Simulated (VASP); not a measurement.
A run of VASP 6.6.1:

INCAR

```
  PREC = Accurate
  ENCUT = 520
  EDIFF = 1E-6
  ISMEAR = 1
  SIGMA = 0.1
  LREAL = F
  LASPH = T
  NELM = 120
  ALGO = Normal
  ISIF = 2
  LWAVE = F
  LCHARG = T
  LDIPOL = T
  IDIPOL = 3
  DIPOL = 0.5 0.5 0.542
  GGA = PS
  IVDW = 12
  LELF = T
  LVHAR = T
  LVACPOTAV = T
  NBANDS = 107
  GGA_COMPAT = F
  NELMDL = -8
```

The input KPOINTS:

```
regular mesh
0
Gamma
  4 4 1
```

POSCAR

```
Hf6C7
1.0
    6.1459256287      2.1290110897      0.0000000000
   -4.9167405030      4.2580221794      0.0000000000
    0.0000000000      0.0000000000     21.8302564866
Hf C
12 14
Direct
    0.3333333333      0.1666666667      0.3206558752
    0.3333333333      0.6666666667      0.3206558752
    0.8333333333      0.1666666667      0.3206558752
    0.8333333333      0.6666666667      0.3206558752
    0.1666666667      0.3333333333      0.4272437903
    0.1702830517      0.8275348484      0.4257860549
    0.6572517967      0.3297169483      0.4257860549
    0.6724651516      0.8427482033      0.4257860549
    0.3134241668      0.1456944944      0.5409792912
    0.3543055056      0.6677296724      0.5409792912
    0.8322703276      0.1865758332      0.5409792912
    0.8333333333      0.6666666667      0.5353636918
    0.2629560616      0.9524889741      0.6415594007
    0.4046589790      0.3788901888      0.6368400558
    0.5475110259      0.8104670876      0.6415594007
    0.6895329124      0.2370439384      0.6415594007
    0.8333333333      0.6666666667      0.6401678598
    0.9742312098      0.0953410210      0.6368400558
    0.1211098112      0.5257687902      0.6368400558
    0.3105082836      0.7613498432      0.6444028525
    0.4508415595      0.1894917164      0.6444028525
    0.5963122746      0.6203633522      0.6349152343
    0.7386501568      0.0491584405      0.6444028525
    0.8796366478      0.4759489225      0.6349152343
    0.0240510775      0.9036877254      0.6349152343
    0.1666666667      0.3333333333      0.6341412758
```

Potentials or basis: VASP PAW PBE potentials, release 64 (Hf_pv, C).

The run is started by

```console
$ cat potpaw_PBE.64/Hf_pv/POTCAR potpaw_PBE.64/C/POTCAR > POTCAR
$ mpirun -np 1 vasp_std > vasp.out
```

Hardware: 1 thread of Oxide Virtual Turin-like Processor, with other jobs on the host.

Estimate the wall time of this run.

Wall time 44 min on 1 thread of Oxide Virtual Turin-like Processor, with other jobs on the host, peak memory 0.83 GiB. Counts: scf iterations 48, k points 4.
